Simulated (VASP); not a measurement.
Write the native input for VASP 6.6.1 that does the following.

```
Task                   : relaxation of the atoms
Functional             : PBE
Dispersion             : D3(BJ)
Potentials or basis    : VASP PAW PBE potentials, release 64 (Sn_d, O)
Cutoff                 : 520 eV
k mesh                 : 6 × 6 × 1
Occupations            : gaussian, width 0.02 eV
Spin                   : no spin polarisation
Dipole correction      : yes
Further INCAR settings : ALGO = Normal; EDIFF = 1e-06; IBRION = 2; EDIFFG = -0.01; NSW = 60
```

The structure of SnO lies in POSCAR:

```
SnO
1.0
    3.8970639219      0.0000054994      0.0000000000
   -0.0000053324      3.8970639219      0.0000000000
    0.0000000000      0.0000000000     30.6344298968
Sn O
2 2
Direct
    0.9998505288      0.9998505288      0.4614165615
    0.4998494254      0.4998494254      0.5385847816
    0.9998515282      0.4998510770      0.5000006575
    0.4998510770      0.9998515282      0.5000006575
```

This cell differs from its parent crystal: biaxial strain +0.020.

One way to write it, as run:

INCAR

```
SYSTEM = SnO
ALGO = Normal
DIPOL = 0.5 0.5 0.500
EDIFF = 1E-6
EDIFFG = -0.01
ENCUT = 520
GGA = PE
IBRION = 2
IDIPOL = 3
ISIF = 2
ISMEAR = 0
IVDW = 12
KPAR = 4
LASPH = .TRUE.
LCHARG = .FALSE.
LDIPOL = .TRUE.
LREAL = .FALSE.
LWAVE = .FALSE.
NELM = 60
NSW = 60
PREC = Accurate
SIGMA = 0.02
```

KPOINTS

```
k-points
0
G
  6 6 1
  0 0 0
```

Potentials or basis: VASP PAW PBE potentials, release 64 (Sn_d, O).

Launch:

```bash
$ cat potpaw_PBE.64/Sn_d/POTCAR potpaw_PBE.64/O/POTCAR > POTCAR
$ mpirun -np 4 vasp_std > vasp.out
```

Results of the run:

The energy gained by relaxing is 1.7 meV/atom and the ionic steps are 3. The band gap on the k mesh is 2.84 eV (least direct gap 2.85 eV). The dispersion energy per atom is -0.132 eV.

Caveat: the cell differs from its parent crystal (biaxial strain +0.020); spin-orbit coupling is left out, which moves the levels of the heavy elements.

It took 3 min on 4 MPI ranks on Oxide Virtual Turin-like Processor, on a shared host, peak memory 0.59 GiB a rank.
